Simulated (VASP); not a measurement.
Runs of VASP 6.6.1 on SrTe. It takes space group Fm-3m (No. 225, cubic). The conventional cell has a = 6.706 Å, b = 6.706 Å, c = 6.706 Å, α = 90.00°, β = 90.00°, γ = 90.00°. Within 4.4 Å of Sr (site symmetry m-3m) lie 6 Te at 3.35 Å. Within 4.4 Å of Te (site symmetry m-3m) lie 6 Sr at 3.35 Å. 

| level | k mesh | cutoff (eV) | gap on the mesh (eV) | pressure (GPa) |
| --- | --- | --- | --- | --- |
| PBE | 6 × 6 × 6 | 500 | 1.75 | 0.3 |
| r2SCAN | 4 × 4 × 4 | 550 | (a) | 0.2 |
| PBEsol | 2 × 2 × 2 | 500 | 1.49 | 0.8 |
| PBE | 8 × 8 × 8 | 500 | 1.75 | 0.3 |

Alike in all rows: task single point; potentials or basis VASP PAW PBE potentials, release 64 (Sr_sv, Te); no spin polarisation; cell as given; smearing gaussian 0.01 eV.

**Question.** Estimate the missing entries.

**Answer.** (a) 2.14.

Caveats: some runs use coarse meshes; spin-orbit coupling is left out, which moves the levels of the heavy elements; the PAW data sets were made with another functional, which shifts forces and pressure a little (some runs).

A k mesh can miss the band edges, and the runs leave out spin-orbit coupling on Sr, Te.

Wall time of the runs with 2 atoms in the input: PBEsol single point, 14 s; PBE single point (2 runs), 38 to 40 s each; r2SCAN single point, 1.9 min. They ran on one MPI rank of Intel Xeon 8259CL. Launch command: `mpirun -np 1 vasp_std > vasp.out`. This isn't a like-for-like benchmark. The hosts were shared, so the times are rough.
